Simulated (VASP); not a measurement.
# Si15GeC15 (a cell with a defect) (vacancy hop of C beside Ge) in VASP: notebook

Runs on Si15GeC15 (a cell with a defect) (vacancy hop of C beside Ge). Level: PBE. Tasks: single point.

All numbers are computed with VASP 6.6.1; they aren't measurements. Logs are shortened: lines on timing, memory, paths and dates and some standing lists are left out, and cuts for length are marked.

### Step 1. The cell of the first run

The cell holds a defect, 31 atoms: a = 7.586 Å, b = 7.586 Å, c = 7.586 Å, α = 109.47°, β = 109.47°, γ = 109.47°.

### Step 2. Single point, PBE

INCAR

```
SYSTEM = Si15GeC15
ALGO = Normal
EDIFF = 1E-6
ENCUT = 520
GGA = PE
GGA_COMPAT = .FALSE.
ISIF = 2
ISMEAR = -1
LASPH = .TRUE.
LCHARG = .FALSE.
LREAL = Auto
LWAVE = .FALSE.
NBANDS = 88
NELM = 120
PREC = Accurate
SIGMA = 0.01
```

KPOINTS

```
k-points
0
G
  1 1 1
  0 0 0
```

POSCAR

```
Si15GeC15
1.0
   -4.3797050000      4.3797050000     -4.3797050000
    4.3797050000      4.3797050000      4.3797050000
    4.3797050000     -4.3797050000     -4.3797050000
Si Ge C
15 1 15
Direct
    0.0197618333      0.0199925566      0.7637766699
   -0.0121301549      0.2367158290      0.4788859067
    0.0032148284      0.4956701422      0.2549002730
   -0.0092404625      0.7409324372      0.0061250701
    0.2362252709     -0.0122415779      0.4782973967
    0.2477389459      0.5046362712     -0.0038179512
    0.2489676816      0.7521562525      0.7483541700
    0.4957153507      0.0035344846      0.2548959348
    0.5043695865      0.2479322237     -0.0040671689
    0.4964433678      0.4966517151      0.7539141335
    0.5050773968      0.7602438977      0.5108325789
    0.7405852677     -0.0092316720      0.0061383130
    0.7517931002      0.2491868745      0.7483869347
    0.7599705916      0.5053056085      0.5108580372
    0.7415473188      0.7417004113      0.2543629080
    0.2474158648      0.2475097067      0.1921302919
    0.0009111344      0.2537983723      0.7430522147
    0.0088102966      0.5023089455      0.5060421878
   -0.0194115814      0.7307593776      0.2453052203
    0.2534555410      0.0011754216      0.7426960263
    0.1804243665      0.1802918233      0.3978620706
    0.2544527542      0.5244143156      0.2531750426
    0.2413468487      0.7621858093      0.0000278558
    0.5020305021      0.0089996929      0.5058775648
    0.5243244693      0.2546969488      0.2529791390
    0.4940593031      0.4943353491      0.0007548454
    0.5001863139      0.7435492801      0.7548734447
    0.7310813171     -0.0189382618      0.2456221367
    0.7619936731      0.2412863423      0.0000113021
    0.7433024599      0.5004181788      0.7548959348
    0.7585098768      0.7587585237      0.5194037041
```

Potentials or basis: VASP PAW PBE potentials, release 64 (Si, Ge_d, C).

Launch:

```bash
cat potpaw_PBE.64/Si/POTCAR potpaw_PBE.64/Ge_d/POTCAR potpaw_PBE.64/C/POTCAR > POTCAR
mpirun -np 1 vasp_gam > vasp.out
```

OUTCAR:

```text
SYSTEM = Si15GeC15
   EDIFF = 1E-6
   ENCUT = 520
   GGA = PE
   ISIF = 2
   ISMEAR = -1
   LASPH = .TRUE.
   LREAL = Auto
   NELM = 120
   PREC = Accurate

 ion  position               nearest neighbor table
   1  0.020  0.020  0.764-  17 1.88  20 1.88  31 1.94  16 2.66   9 3.00   6 3.00   7 3.08  13 3.08
                             2 3.12   5 3.12
   2  0.988  0.237  0.479-  21 1.88  28 1.89  18 1.90  17 1.93  12 2.93   3 2.99   8 3.05  15 3.07
                             5 3.08  14 3.08   1 3.12  13 3.13
   3  0.003  0.496  0.255-  22 1.85  19 1.87  18 1.87  29 1.90   2 2.99   5 3.05   7 3.06   4 3.06
                             9 3.09  14 3.09  11 3.11   6 3.12  12 3.13  13 3.14  15 3.15
   4  0.991  0.741  0.006-  19 1.87  30 1.87  23 1.87   5 2.93  13 3.05   6 3.06   3 3.06  10 3.06
                            14 3.07  15 3.08  12 3.10   8 3.13
   5  0.236  0.988  0.478-  21 1.88  19 1.89  24 1.90  20 1.93   4 2.93   8 2.99   3 3.05  15 3.07
                             2 3.08  11 3.08   1 3.12   7 3.13
   6  0.248  0.505  0.996-  26 1.89  22 1.89  17 1.90  23 1.96  16 2.82   1 3.00  10 3.04   4 3.06
                            15 3.06   7 3.07  13 3.07   8 3.09   3 3.12
   7  0.249  0.752  0.748-  18 1.85  20 1.89  23 1.91  27 1.91  14 3.03  12 3.05   3 3.06  11 3.06
                             6 3.07   9 3.07   1 3.08  10 3.12   5 3.13   8 3.14
   8  0.496  0.004  0.255-  25 1.85  28 1.87  24 1.87  23 1.90   5 2.99   2 3.05  13 3.06  12 3.06
                             6 3.09  11 3.09  14 3.11   9 3.12   4 3.13   7 3.14  15 3.15
   9  0.504  0.248  0.996-  26 1.89  25 1.89  20 1.90  29 1.96  16 2.82   1 3.00  10 3.04  12 3.06
                            15 3.06  13 3.07   7 3.07   3 3.09   8 3.12
  10  0.496  0.497  0.754-  30 1.86  27 1.86  26 1.88  21 2.52   9 3.04   6 3.04  12 3.06   4 3.06
                            15 3.10  13 3.12   7 3.12  14 3.14  11 3.14
  11  0.505  0.760  0.511-  22 1.89  31 1.91  24 1.91  27 1.91  13 3.03  15 3.06   7 3.06  12 3.07
                             5 3.08   8 3.09   3 3.11  10 3.14
  12  0.741  0.991  0.006-  28 1.87  27 1.87  29 1.87   2 2.93   7 3.05   8 3.06   9 3.06  10 3.06
                            11 3.07  15 3.08   4 3.10   3 3.13
  13  0.752  0.249  0.748-  24 1.85  17 1.89  29 1.91  30 1.91  11 3.03   4 3.05   8 3.06  14 3.06
                             9 3.07   6 3.07   1 3.08  10 3.12   2 3.13   3 3.14
  14  0.760  0.505  0.511-  25 1.89  31 1.91  18 1.91  30 1.91   7 3.03  15 3.06  13 3.06   4 3.07
                             2 3.08   3 3.09   8 3.11  10 3.14
  15  0.742  0.742  0.254-  19 1.87  28 1.87  26 1.89  31 1.93  14 3.06  11 3.06   9 3.06   6 3.06
                             5 3.07   2 3.07  12 3.08   4 3.08  10 3.10   8 3.15   3 3.15
  16  0.247  0.248  0.192-  21 1.96  25 1.97  22 1.97   1 2.66   6 2.82   9 2.82
  17  0.001  0.254  0.743-   1 1.88  13 1.89   6 1.90   2 1.93
  18  0.009  0.502  0.506-   7 1.85   3 1.87   2 1.90  14 1.91
  19  0.981  0.731  0.245-  15 1.87   4 1.87   3 1.87   5 1.89
  20  0.253  0.001  0.743-   1 1.88   7 1.89   9 1.90   5 1.93
  21  0.180  0.180  0.398-   5 1.88   2 1.88  16 1.96  10 2.52
  22  0.254  0.524  0.253-   3 1.85  11 1.89   6 1.89  16 1.97
  23  0.241  0.762  0.000-   4 1.87   8 1.90   7 1.91   6 1.96
  24  0.502  0.009  0.506-  13 1.85   8 1.87   5 1.90  11 1.91
  25  0.524  0.255  0.253-   8 1.85   9 1.89  14 1.89  16 1.97
  26  0.494  0.494  0.001-  10 1.88   6 1.89   9 1.89  15 1.89
  27  0.500  0.744  0.755-  10 1.86  12 1.87  11 1.91   7 1.91
  28  0.731  0.981  0.246-  15 1.87  12 1.87   8 1.87   2 1.89
  29  0.762  0.241  0.000-  12 1.87   3 1.90  13 1.91   9 1.96
  30  0.743  0.500  0.755-  10 1.86   4 1.87  14 1.91  13 1.91
  31  0.759  0.759  0.519-  11 1.91  14 1.91  15 1.93   1 1.94

  LATTYP: Found a body centered cubic cell.
 ALAT       =     8.7594100000

  Lattice vectors:

 A1 = (  -4.3797050000,   4.3797050000,  -4.3797050000)
 A2 = (   4.3797050000,   4.3797050000,   4.3797050000)
 A3 = (   4.3797050000,  -4.3797050000,  -4.3797050000)

Analysis of symmetry for initial positions (statically):
=====================================================================
 Subroutine PRICEL returns:
 Original cell was already a primitive cell.

 Routine SETGRP: Setting up the symmetry group for a
 body centered cubic supercell.

 Subroutine GETGRP returns: Found  1 space group operations
 (whereof  1 operations were pure point group operations)
 out of a pool of 48 trial point group operations.

The static configuration has the point symmetry C_1 .

Analysis of symmetry for dynamics (positions and initial velocities):
=====================================================================
 Subroutine PRICEL returns:
 Original cell was already a primitive cell.

 Routine SETGRP: Setting up the symmetry group for a
 body centered cubic supercell.

 Subroutine GETGRP returns: Found  1 space group operations
[... 91 lines left out ...]

 KPOINTS: k-points

Automatic generation of k-mesh.
 Grid dimensions read from file:
 generate k-points for:    1    1    1

 Generating k-lattice:

  Cartesian coordinates                     Fractional coordinates (reciprocal lattice)
     0.000000000  0.114162940 -0.114162940     1.000000000  0.000000000  0.000000000
     0.114162940  0.114162940  0.000000000     0.000000000  1.000000000  0.000000000
     0.114162940  0.000000000 -0.114162940     0.000000000  0.000000000  1.000000000

  Length of vectors
     0.161450778  0.161450778  0.161450778

  Shift w.r.t. Gamma in fractional coordinates (k-lattice)
     0.000000000  0.000000000  0.000000000

 Subroutine IBZKPT returns following result:
 ===========================================

 Found      1 irreducible k-points:

 Following reciprocal coordinates:
            Coordinates               Weight
  0.000000  0.000000  0.000000      1.000000
   k-points           NKPTS =      1   k-points in BZ     NKDIM =      1   number of bands    NBANDS=     88
   number of dos      NEDOS =    301   number of ions     NIONS =     31
   total plane-waves  NPLWV = 175616
   dimension x,y,z NGX =    56 NGY =   56 NGZ =   56
   dimension x,y,z NGXF=   112 NGYF=  112 NGZF=  112
   ions per type =              15   1  15
   NGX,Y,Z   is equivalent  to a cutoff of  12.27, 12.27, 12.27 a.u.
   NGXF,Y,Z  is equivalent  to a cutoff of  24.55, 24.55, 24.55 a.u.
 SYSTEM =  Si15GeC15
   PREC   = accura    normal or accurate (medium, high low for compatibility)
   ISTART =      0    job   : 0-new  1-cont  2-samecut
   ICHARG =      2    charge: 1-file 2-atom 10-const
   ISPIN  =      1    spin polarized calculation?
   LNONCOLLINEAR =      F non collinear calculations
   LSORBIT =      F    spin-orbit coupling
   LASPH  =      T    aspherical Exc in radial PAW
   ENCUT  =  520.0 eV  38.22 Ry    6.18 a.u.  14.10 14.10 14.10*2*pi/ulx,y,z
   NELM   =    120;   NELMIN=  2; NELMDL= -5     # of ELM steps
   EDIFF  = 0.1E-05   stopping-criterion for ELM
   LREAL  =      T    real-space projection
   EDIFFG = 0.1E-04   stopping-criterion for IOM
   NSW    =      0    number of steps for IOM
   IBRION =     -1    ionic relax: 0-MD 1-quasi-New 2-CG
   NFREE  =      0    steps in history (QN), initial steepest desc. (CG)
   ISIF   =      2    stress and relaxation
   ISYM   =      2    0-nonsym 1-usesym 2-fastsym
   POTIM  = 0.5000    time-step for ionic-motion
   TEBEG  =    0.0;   TEEND  =   0.0 temperature during run
   PSTRESS=    0.0 pullay stress
   NELECT =     134.0000    total number of electrons
   NUPDOWN=      -1.0000    fix difference up-down
   EMIN   =  10.00;   EMAX   =-10.00  energy-range for DOS
   EFERMI =   0.00;   METHOD = LEGACY
   ISMEAR =    -1;   SIGMA  =   0.01  broadening in eV -4-tet -1-fermi 0-gaus
   EFERMI_NEDOS =   21; number of points for ismear=-14 and -15
   IALGO  =     38    algorithm
   IMIX   =      4    mixing-type and parameters
     AMIX     =   0.40;   BMIX     =  1.00
     AMIX_MAG =   1.60;   BMIX_MAG =  1.00
  volume/ion in A,a.u.               =      10.84        73.15
  Fermi-wavevector in a.u.,A,eV,Ry     =   1.204976  2.277074 19.755198  1.451966
  Thomas-Fermi vector in A             =   2.340685
   LORBIT       =      0    0 simple, 1 ext, 2 COOP (PROOUT), +10 PAW based schemes
   GGA     = PE    functional components
   LHFCALC =     F    Hartree Fock is set to
   AEXX    =    0.0000 exact exchange contribution
   IVDW    =     0    specifies the selected vdW correction
   LEPSILON=     F    determine dielectric tensor
   LRPA    =     F    only Hartree local field effects (RPA)
 non-spin polarized calculation
  energy-cutoff  :      520.00
  volume of cell :      336.04
 maximum number of plane-waves:      4475
   NGX = 29   NGY = 29   NGZ = 29

 number of electron     134.0000000 magnetization

 Free energy of the ion-electron system (eV)
  ---------------------------------------------------
  ext. energy  EPLUGINS =         0.00000000
  ---------------------------------------------------
  free energy    TOTEN  =      -222.15582724 eV

  energy without entropy =     -222.15582724  energy(sigma->0) =     -222.15582724

 E-fermi :   9.0780     XC(G=0): -11.2728

 val. band max:        8.8381200401   @ k =   0.0000   0.0000   0.0000
 cond. band min:       9.3872137811   @ k =   0.0000   0.0000   0.0000
 fundamental gap:      0.5490937410
 Fermi energy:         9.0779584813

 k-point     1 :       0.0000    0.0000    0.0000
  band No.  band energies     occupation
      1     -15.8296      2.00000
      2     -15.7957      2.00000
      3     -15.7574      2.00000
      4     -15.7297      2.00000
      5     -15.6811      2.00000
      6      -7.4769      2.00000
[... 71 lines left out ...]
     78      13.0728      0.00000
     79      13.1504      0.00000
 [bands above 79 left out]

------------------------ aborting loop because EDIFF is reached ----------------------------------------

  FORCE on cell =-STRESS in cart. coord.  units (eV):
  Direction    XX          YY          ZZ          XY          YZ          ZX
  --------------------------------------------------------------------------------------
  -------------------------------------------------------------------------------------
  Total        0.6755782      7.0085981      0.7468320      2.6400188     -2.6208691      4.3209817
  in kB        3.2210069     33.4154388      3.5607291     12.5870231    -12.4957215     20.6014811
  external PRESSURE =      13.3990583 kB  Pullay stress =       0.0000000 kB

 VOLUME and BASIS-vectors are now :
 -----------------------------------------------------------------------------
  energy-cutoff  :      520.00
  volume of cell :      336.04
      direct lattice vectors                 reciprocal lattice vectors
    -4.379705000  4.379705000 -4.379705000     0.000000000  0.114162940 -0.114162940
     4.379705000  4.379705000  4.379705000     0.114162940  0.114162940  0.000000000
     4.379705000 -4.379705000 -4.379705000     0.114162940  0.000000000 -0.114162940

 POSITION                                       TOTAL-FORCE (eV/Angst)
 -----------------------------------------------------------------------------------
      3.34613     -3.17100     -3.34411        -0.051600      0.040164      0.050660
     -1.19245      3.26594     -5.38721         0.072727      0.031880      0.095815
      3.27320      1.06858      1.04042         0.028399      0.078126      0.147466
     -1.06734      7.55747     -1.12100        -0.455164     -0.127708      0.176945
      5.38629      3.26589      1.19669        -0.091714      0.014522     -0.127452
      5.48812     -1.06780     -3.23785        -0.059920     -0.074425     -0.042115
[... 23 lines left out ...]
      2.24246      2.14091     -4.36998        -0.126929     -0.130725      0.112353
      2.27592      4.37035     -2.27375        -0.056636      0.028416      0.054783
 -----------------------------------------------------------------------------------
    total drift:                                0.013485     -0.021549     -0.008721

  FREE ENERGIE OF THE ION-ELECTRON SYSTEM (eV)
  ---------------------------------------------------
  free  energy   TOTEN  =      -222.1558272396 eV

  energy  without entropy=     -222.1558272396  energy(sigma->0) =     -222.15582724
```

It took 2.2 min on 1 thread of Intel Xeon 8259CL, shared host; peak memory 0.4 GiB.

Results:

- Free energy: -222.1558 eV
- Pressure: 1.3 GPa
- Largest force: 3.053 eV/Å
- Band gap on the k mesh: 0.55 eV

Forces on the atoms (eV/Å):
```
Si  -0.052  0.040  0.051
Si   0.073  0.032  0.096
Si   0.028  0.078  0.147
Si  -0.455 -0.128  0.177
Si  -0.092  0.015 -0.127
Si  -0.060 -0.074 -0.042
Si  -0.042 -0.041  0.062
Si  -0.150  0.075 -0.032
Si   0.043 -0.077  0.055
Si  -0.309 -0.146  0.309
Si  -0.072 -0.036  0.043
Si  -0.174 -0.115  0.452
Si  -0.065 -0.042  0.037
Si  -0.047 -0.034  0.071
Si  -0.109  0.065  0.117
Ge   0.247 -0.415 -0.243
C    0.058 -0.025  0.045
C    0.043  0.075  0.203
C    0.004  0.203  0.203
C   -0.042 -0.032 -0.071
C    2.116  0.793 -2.053
C   -0.032 -0.132  0.056
C   -0.050  0.020 -0.028
C   -0.203  0.073 -0.050
C   -0.051 -0.138  0.023
C   -0.137  0.006  0.133
C   -0.117 -0.137  0.126
C   -0.202  0.180  0.011
C    0.033  0.021  0.062
C   -0.127 -0.131  0.112
C   -0.057  0.028  0.055
```

Stress tensor (GPa, compression positive):
```
 0.32  1.26  2.06
 1.26  3.34 -1.25
 2.06 -1.25  0.36
```

Levels at points of the mesh, in eV from the valence-band top:
| k point | band 65 | band 66 | band 67 | band 68 | band 69 | band 70 |
| --- | --- | --- | --- | --- | --- | --- |
| (0.00, 0.00, 0.00) | -1.46 | -1.09 | 0.00 | 0.55 | 0.71 | 0.86 |

Caveat: the k points lie up to 1.01 Å⁻¹ apart.

### Step 3. Single point, PBE

INCAR

```
PREC     = Accurate       # precision mode
ENCUT    = 520            # plane-wave cutoff, eV
EDIFF    = 1E-6           # SCF threshold, eV
ISMEAR   = -1             # smearing method
SIGMA    = 0.01           # smearing width, eV
LREAL    = Auto         
LASPH    = True           # aspherical terms in the spheres
NELM     = 120            # most SCF steps
ALGO     = Normal         # electronic algorithm
ISIF     = 2              # what is computed and relaxed
LWAVE    = False          # write WAVECAR
LCHARG   = True           # write CHGCAR
GGA      = PE             # functional
LELF     = True           # ELF
LVHAR    = True         
NBANDS   = 88             # bands
GGA_COMPAT= False
```

KPOINTS

```
regular mesh
0
Gamma
  1 1 1
```

POSCAR

```
Si15GeC15
1.0
   -4.3797050000      4.3797050000     -4.3797050000
    4.3797050000      4.3797050000      4.3797050000
    4.3797050000     -4.3797050000     -4.3797050000
Si Ge C
15 1 15
Direct
    0.0180974518      0.0182999768      0.7630678322
   -0.0122274217      0.2309734331      0.4754760880
    0.0036873488      0.4900981915      0.2547938731
   -0.0014244110      0.7578331189      0.0231339782
    0.2294500429     -0.0119068522      0.4731001289
    0.2469818173      0.5071695468     -0.0070279848
    0.2506907429      0.7529742300      0.7479365619
    0.4901364361      0.0041288169      0.2547358783
    0.5068337936      0.2471135613     -0.0074402271
    0.5097715485      0.5100737378      0.7703946955
    0.5056621393      0.7616598607      0.5108810982
    0.7570179955     -0.0019779871      0.0226733307
    0.7524095801      0.2508544525      0.7479705825
    0.7612617745      0.5059475467      0.5108519866
    0.7415385283      0.7414852142      0.2580688654
    0.2515252740      0.2515558696      0.1728632408
    0.0010574913      0.2508892722      0.7385562498
    0.0113025877      0.4964006708      0.5071132645
   -0.0213480132      0.7225002597      0.2489546670
    0.2503214258      0.0014209861      0.7376189721
    0.0843045365      0.0818744641      0.2552486983
    0.2579527617      0.5265932295      0.2513324528
    0.2380341827      0.7615498076     -0.0032152850
    0.4958951573      0.0115764646      0.5068291129
    0.5265794157      0.2583672873      0.2509758077
    0.4962705251      0.4965433745      0.0055633884
    0.5065185897      0.7500558828      0.7586007505
    0.7237518280     -0.0203261407      0.2496615640
    0.7617215086      0.2376911230     -0.0030158424
    0.7495507117      0.5065923390      0.7584784820
    0.7573797779      0.7576896161      0.5191459242
```

Potentials or basis: VASP PAW PBE potentials, release 64 (Si, Ge_d, C).

Launch:

```bash
cat potpaw_PBE.64/Si/POTCAR potpaw_PBE.64/Ge_d/POTCAR potpaw_PBE.64/C/POTCAR > POTCAR
mpirun -np 1 vasp_gam > vasp.out
```

It took 2.2 min on 1 thread of Intel Xeon 8259CL, shared host; peak memory 0.4 GiB.

It converged, with:

```
Free energy            : -220.4364 eV
Pressure               : 1.4 GPa
Largest force          : 0.051 eV/Å
Band gap on the k mesh : 1.09 eV
```

Forces on the atoms (eV/Å):
```
Si   0.016 -0.002 -0.018
Si  -0.007  0.003  0.000
Si  -0.006 -0.003 -0.014
Si  -0.017 -0.007  0.002
Si   0.000 -0.012 -0.049
Si  -0.005  0.002 -0.010
Si  -0.008  0.002  0.005
Si   0.000  0.002 -0.006
Si   0.002  0.004 -0.003
Si  -0.008 -0.008  0.019
Si   0.007 -0.007 -0.010
Si  -0.001  0.007 -0.012
Si  -0.003 -0.011  0.002
Si   0.004  0.001 -0.004
Si   0.009 -0.006  0.009
Ge   0.017  0.016 -0.005
C   -0.013  0.005  0.008
C   -0.017  0.009  0.002
C    0.035  0.016  0.019
C   -0.009  0.007  0.012
C    0.002  0.001  0.036
C   -0.025 -0.014  0.001
C    0.019  0.003  0.007
C    0.006  0.007  0.025
C   -0.003 -0.018  0.018
C    0.003  0.010 -0.005
C    0.011 -0.001  0.004
C   -0.008 -0.019 -0.022
C   -0.002  0.003  0.002
C    0.003  0.005 -0.013
C   -0.004  0.001  0.000
```

Stress tensor (GPa, compression positive):
```
-3.02 -1.55  0.08
-1.55 10.33  1.59
 0.08  1.59 -3.22
```

Levels at points of the mesh, in eV from the valence-band top:
```csv
k point,band 63,band 64,band 65,band 66,band 67,band 68,band 69,band 70,band 71,band 72
"(0.00, 0.00, 0.00)",-1.27,-0.99,-0.84,-0.49,0.00,1.09,1.48,1.71,1.92,2.14
```

Caveat: the k points lie up to 1.01 Å⁻¹ apart.

(Part 1 of 2 ends here.)
